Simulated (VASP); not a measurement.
# Fe (Fmmm) in VASP: single point with r2SCAN

Aim: the single point of Fe with r2SCAN.

Everything below comes from runs of VASP 6.6.1. Logs are shortened: lines on timing, memory, paths and dates and some standing lists are left out, and cuts for length are marked.

## Step 1: The cell of the first run

Symmetry: Fmmm, No. 69, orthorhombic system. Conventional cell: a = 2.997 Å, b = 3.883 Å, c = 3.930 Å, α = 90.00°, β = 90.00°, γ = 90.00°. Fe (site symmetry mmm) has 14 Fe at 2.45 to 3.00 Å within 3.2 Å.

## Step 2: Single point, r2SCAN

Input file POSCAR:

```
Fe
1.0
    1.4984397099      0.0000000000      1.9651051623
   -1.4984397099      1.9417396906      0.0000000000
   -2.9968794198     -1.9417396906      1.9651051623
Fe
2
Direct
    0.0000000000      0.0000000000      0.0000000000
    0.5000000000      0.5000000000      0.5000000000
```

Input file INCAR.step1:

```
PREC = Accurate ; ENCUT = 660
ISMEAR = -1 ; SIGMA = 0.1
LREAL = F ; LASPH = T
NELM = 120 ; NBANDS = 15
GGA = PE ; ALGO = Normal
EDIFF = 1E-5 ; LWAVE = T
LCHARG = F ; GGA_COMPAT = F
```

Input file INCAR.step2:

```
PREC = Accurate ; ENCUT = 660
EDIFF = 1E-6 ; ISMEAR = -1
SIGMA = 0.1 ; LREAL = F
LASPH = T ; NELM = 120
ALGO = Normal ; ISIF = 2
LWAVE = F ; LCHARG = T
METAGGA = R2SCAN ; LMIXTAU = T
LELF = T ; LVHAR = T
NBANDS = 15 ; ISTART = 1
GGA_COMPAT = F
```

Input file KPOINTS:

```
regular mesh
0
Gamma
  11 11 7
```

Potentials or basis: VASP PAW PBE potentials, release 64 (Fe).

On the command line:

```console
$ cat potpaw_PBE.64/Fe/POTCAR > POTCAR
$ cp INCAR.step1 INCAR
$ mpirun -np 1 vasp_std > vasp.out
$ cp INCAR.step2 INCAR
$ mpirun -np 1 vasp_std > vasp.out
```

OUTCAR:

```text
PREC = Accurate
   ENCUT = 660
   EDIFF = 1E-6
   ISMEAR = -1
   LREAL = F
   LASPH = T
   NELM = 120
   ISIF = 2
   METAGGA = R2SCAN
   ISTART = 1

 ion  position               nearest neighbor table
   1  0.000  0.000  0.000-   2 2.45   2 2.45   2 2.47   2 2.47   2 2.76   2 2.76   2 3.00   2 3.00

   2  0.500  0.500  0.500-   1 2.45   1 2.45   1 2.47   1 2.47   1 2.76   1 2.76   1 3.00   1 3.00

  LATTYP: Found a triclinic cell.
 ALAT       =     5.9937588396
 B/A-ratio  =     1.0475758695
 C/A-ratio  =     1.4395733362
 COS(alpha) =     0.0000678503
 COS(beta)  =     0.6946502654
 COS(gamma) =     0.7159385987

  Lattice vectors:

 A1 = (   5.9937588396,   0.0000000000,   0.0000000000)
 A2 = (   4.4953191297,  -1.9417396906,   3.9302103246)
 A3 = (   5.9937588396,   1.9417396906,  -5.8953154869)

Analysis of symmetry for initial positions (statically):
=====================================================================
 Subroutine PRICEL returns following result:

  LATTYP: Found a face centered orthorhombic cell.
 ALAT       =     2.9968794198
 B/A-ratio  =     1.2958410524
 C/A-ratio  =     1.3114342535

  Lattice vectors:

 A1 = (   0.0000000000,   1.9417396906,  -1.9651051623)
 A2 = (  -1.4984397099,   0.0000000000,  -1.9651051623)
 A3 = (  -1.4984397099,   1.9417396906,   0.0000000000)

   2 primitive cells build up your supercell.

 Routine SETGRP: Setting up the symmetry group for a
 triclinic supercell.

 Subroutine GETGRP returns: Found  2 space group operations
 (whereof  2 operations were pure point group operations)
 out of a pool of  2 trial point group operations.

The static configuration has the point symmetry S_2 .

Analysis of symmetry for dynamics (positions and initial velocities):
=====================================================================
 Subroutine PRICEL returns following result:

  LATTYP: Found a face centered orthorhombic cell.
 ALAT       =     2.9968794198
 B/A-ratio  =     1.2958410524
 C/A-ratio  =     1.3114342535

  Lattice vectors:

 A1 = (   0.0000000000,   1.9417396906,  -1.9651051623)
 A2 = (  -1.4984397099,   0.0000000000,  -1.9651051623)
 A3 = (  -1.4984397099,   1.9417396906,   0.0000000000)

   2 primitive cells build up your supercell.

 Routine SETGRP: Setting up the symmetry group for a
 triclinic supercell.

 Subroutine GETGRP returns: Found  2 space group operations
 (whereof  2 operations were pure point group operations)
 out of a pool of  2 trial point group operations.

The dynamic configuration has the point symmetry S_2 .

 Subroutine INISYM returns: Found  2 space group operations
 (whereof  2 operations are pure point group operations),
 and found     2 'primitive' translations

----------------------------------------------------------------------------------------

                                     Primitive cell

  volume of cell :      11.4353

  direct lattice vectors                    reciprocal lattice vectors
     0.000000000  1.941739691 -1.965105162     0.333680426  0.257501045 -0.254439309
    -1.498439710  0.000000000 -1.965105162    -0.333680426 -0.257501045 -0.254439309
    -1.498439710  1.941739691  0.000000000    -0.333680426  0.257501045  0.254439309

  length of vectors
     2.762605894  2.471226388  2.452687218     0.492329947  0.492329947  0.492329947

  position of ions in fractional coordinates (direct lattice)
     0.000000000  0.000000000  0.000000000

  ion indices of the primitive-cell ions
   primitive index   ion index
                 1           1

----------------------------------------------------------------------------------------

 KPOINTS: regular mesh

Automatic generation of k-mesh.
 Grid dimensions read from file:
 generate k-points for:   11   11    7

 Generating k-lattice:

  Cartesian coordinates                     Fractional coordinates (reciprocal lattice)
     0.015167292  0.011704593  0.034696269     0.090909091  0.000000000  0.000000000
    -0.015167292  0.035113779  0.011565423     0.000000000  0.090909091 -0.000000000
    -0.023834316 -0.018392932  0.018174236     0.000000000  0.000000000  0.142857143

  Length of vectors
     0.039634270  0.039959770  0.035166425

  Shift w.r.t. Gamma in fractional coordinates (k-lattice)
     0.000000000  0.000000000  0.000000000

 Subroutine IBZKPT returns following result:
 ===========================================

 Found    424 irreducible k-points:

 Following reciprocal coordinates:
            Coordinates               Weight
  0.000000  0.000000  0.000000      1.000000
  0.090909 -0.000000 -0.000000      2.000000
  0.181818  0.000000 -0.000000      2.000000
  0.272727  0.000000 -0.000000      2.000000
  0.363636 -0.000000 -0.000000      2.000000
  0.454545  0.000000 -0.000000      2.000000
[... 16 lines left out ...]
  0.454545  0.181818 -0.000000      2.000000
 -0.454545  0.181818  0.000000      2.000000
 [... further k-points ...]
   k-points           NKPTS =    424   k-points in BZ     NKDIM =    424   number of bands    NBANDS=     15
   number of dos      NEDOS =    301   number of ions     NIONS =      2
   total plane-waves  NPLWV =  20736
   dimension x,y,z NGX =    24 NGY =   24 NGZ =   36
   dimension x,y,z NGXF=    48 NGYF=   48 NGZF=   72
   ions per type =               2
   NGX,Y,Z   is equivalent  to a cutoff of  16.15, 16.27, 14.68 a.u.
   NGXF,Y,Z  is equivalent  to a cutoff of  32.29, 32.53, 29.37 a.u.
 SYSTEM =  unknown system
   PREC   = accura    normal or accurate (medium, high low for compatibility)
   ISTART =      1    job   : 0-new  1-cont  2-samecut
   ICHARG =      0    charge: 1-file 2-atom 10-const
   ISPIN  =      1    spin polarized calculation?
   LNONCOLLINEAR =      F non collinear calculations
   LSORBIT =      F    spin-orbit coupling
   LASPH  =      T    aspherical Exc in radial PAW
   ENCUT  =  660.0 eV  48.51 Ry    6.96 a.u.   5.18  5.14  8.54*2*pi/ulx,y,z
   NELM   =    120;   NELMIN=  2; NELMDL=  0     # of ELM steps
   EDIFF  = 0.1E-05   stopping-criterion for ELM
   LREAL  =      F    real-space projection
[... 7 lines left out ...]
   TEBEG  =    0.0;   TEEND  =   0.0 temperature during run
   PSTRESS=    0.0 pullay stress
   NELECT =      16.0000    total number of electrons
   NUPDOWN=      -1.0000    fix difference up-down
   EMIN   =  10.00;   EMAX   =-10.00  energy-range for DOS
   EFERMI =   0.00;   METHOD = LEGACY
   ISMEAR =    -1;   SIGMA  =   0.10  broadening in eV -4-tet -1-fermi 0-gaus
   EFERMI_NEDOS =   21; number of points for ismear=-14 and -15
   IALGO  =     38    algorithm
   IMIX   =      4    mixing-type and parameters
     AMIX     =   0.40;   BMIX     =  1.00
     AMIX_MAG =   1.60;   BMIX_MAG =  1.00
  volume/ion in A,a.u.               =      11.44        77.17
  Fermi-wavevector in a.u.,A,eV,Ry     =   1.453303  2.746344 28.736719  2.112089
  Thomas-Fermi vector in A             =   2.570585
   LORBIT       =      0    0 simple, 1 ext, 2 COOP (PROOUT), +10 PAW based schemes
   METAGGA = R2SCAN    functional components
   LHFCALC =     F    Hartree Fock is set to
   AEXX    =    0.0000 exact exchange contribution
   IVDW    =     0    specifies the selected vdW correction
   LEPSILON=     F    determine dielectric tensor
   LRPA    =     F    only Hartree local field effects (RPA)
 non-spin polarized calculation
  energy-cutoff  :      660.00
  volume of cell :       22.87
 maximum number of plane-waves:       895
 NGX is ok and might be reduce to    24
   NGX = 11   NGY = 11   NGZ = 17

 number of electron      16.0000001 magnetization

 Free energy of the ion-electron system (eV)
  ---------------------------------------------------
  ext. energy  EPLUGINS =         0.00000000
  ---------------------------------------------------
  free energy    TOTEN  =       -26.54276196 eV

  energy without entropy =      -26.34895123  energy(sigma->0) =      -26.44585659

 E-fermi :   5.6587     XC(G=0): -14.2624

 val. band max:        5.6583540720   @ k =  -0.4545   0.4545   0.2857
 cond. band min:       5.6597231306   @ k =  -0.2727  -0.3636   0.2857
 fundamental gap:      0.0013690585
 Fermi energy:         5.6586635463

 k-point     1 :       0.0000    0.0000    0.0000
  band No.  band energies     occupation
      1      -3.1877      2.00000
      2       1.0609      2.00000
      3       3.0170      2.00000
      4       3.7814      2.00000
      5       3.9069      2.00000
      6       4.3216      2.00000
      7       5.2962      1.94806
      8       5.4029      1.85617
      9       5.8441      0.27068
     10       5.8862      0.18642
     11       5.9766      0.07990
     12       6.7548      0.00003
     13      13.4593      0.00000
     14      25.4419      0.00000
     15      28.0431      0.00000

 k-point     2 :       0.0909   -0.0000   -0.0000
  band No.  band energies     occupation
      1      -2.9156      2.00000
      2       1.2464      2.00000
      3       3.0203      2.00000
      4       3.7245      2.00000
      5       3.9955      2.00000
      6       4.3229      2.00000
      7       4.8088      1.99959
      8       5.3644      1.89982
      9       5.4070      1.85055
     10       5.8368      0.28819
     11       6.1574      0.01355
     12       7.7681      0.00000
     13      13.4860      0.00000
     14      23.6962      0.00000
     15      27.1550      0.00000

 k-point     3 :       0.1818    0.0000   -0.0000
  band No.  band energies     occupation
      1      -2.1300      2.00000
      2       1.7393      2.00000
      3       2.9851      2.00000
      4       3.5530      2.00000
      5       3.9020      2.00000
      6       3.9772      2.00000
      7       4.5939      1.99995
      8       5.3943      1.86728
      9       5.4134      1.84145
     10       5.7887      0.42827
     11       6.0802      0.02912
     12       9.4533      0.00000
     13      13.5862      0.00000
     14      20.1874      0.00000
     15      26.6232      0.00000
[... 343 lines left out ...]
 k-point    23 :       0.4545    0.1818   -0.0000
  band No.  band energies     occupation
      1       2.2241      2.00000
      2       2.3598      2.00000
      3       2.6573      2.00000
      4       2.6639      2.00000
      5       2.8627      2.00000
      6       3.8907      2.00000
      7       5.1214      1.99076
      8       5.7776      0.46662
      9       5.9302      0.12420
     10       6.2277      0.00673
     11       9.1532      0.00000
     12       9.6533      0.00000
     13      16.6801      0.00000
     14      18.1718      0.00000
     15      18.5819      0.00000

 k-point    24 :      -0.4545    0.1818    0.0000
  band No.  band energies     occupation
      1       1.3925      2.00000
      2       2.4080      2.00000
      3       2.5124      2.00000
      4       2.8323      2.00000
      5       3.0326      2.00000
      6       3.6784      2.00000
      7       5.5605      1.45481
      8       5.6671      0.95791
      9       5.7918      0.41793
     10       6.2709      0.00438
     11       7.4813      0.00000
     12      12.2402      0.00000
     13      14.4986      0.00000
     14      16.6923      0.00000
     15      19.5826      0.00000

 [... further k-points ...]
[... 5 lines left out ...]
  --------------------------------------------------------------------------------------
  -------------------------------------------------------------------------------------
  Total       -2.0911553     -4.5103777     -4.8568461      0.0112001      0.0090724     -0.0101036
  in kB     -146.4943279   -315.9711436   -340.2427314      0.7846161      0.6355572     -0.7077989
  external PRESSURE =    -267.5694010 kB  Pullay stress =       0.0000000 kB

 VOLUME and BASIS-vectors are now :
 -----------------------------------------------------------------------------
  energy-cutoff  :      660.00
  volume of cell :       22.87
      direct lattice vectors                 reciprocal lattice vectors
     1.498439710  0.000000000  1.965105162     0.166840213  0.128750523  0.381658964
    -1.498439710  1.941739691  0.000000000    -0.166840213  0.386251568  0.127219655
    -2.996879420 -1.941739691  1.965105162    -0.166840213 -0.128750523  0.127219655

 POSITION                                       TOTAL-FORCE (eV/Angst)
 -----------------------------------------------------------------------------------
      0.00000      0.00000      0.00000        -0.000000     -0.000000     -0.000000
     -1.49844      0.00000      1.96511         0.000000      0.000000      0.000000
 -----------------------------------------------------------------------------------
    total drift:                                0.000000      0.000000      0.000000

  FREE ENERGIE OF THE ION-ELECTRON SYSTEM (eV)
  ---------------------------------------------------
  free  energy   TOTEN  =       -26.5427619577 eV

  energy  without entropy=      -26.3489512261  energy(sigma->0) =      -26.44585659
```

Run time: 16 min. Hardware: 1 thread of Oxide Virtual Turin-like, shared host; peak memory 0.27 GiB.

Results:

* Free energy: -26.5428 eV
* Pressure: -26.8 GPa
* Band gap on the k mesh: zero (bands 8 and 9 overlap by 1.56 eV)

Stress tensor (GPa, compression positive):
```
-14.65   0.08  -0.07
  0.08 -31.60   0.06
 -0.07   0.06 -34.02
```

Caveat: the stress differs along the axes, from -34 to -15 GPa; the PAW data sets were made with another functional, which shifts forces and pressure a little; the run has no spin polarisation. Spin polarisation is off, so any magnetic state and its effect on volume and gap are missing.
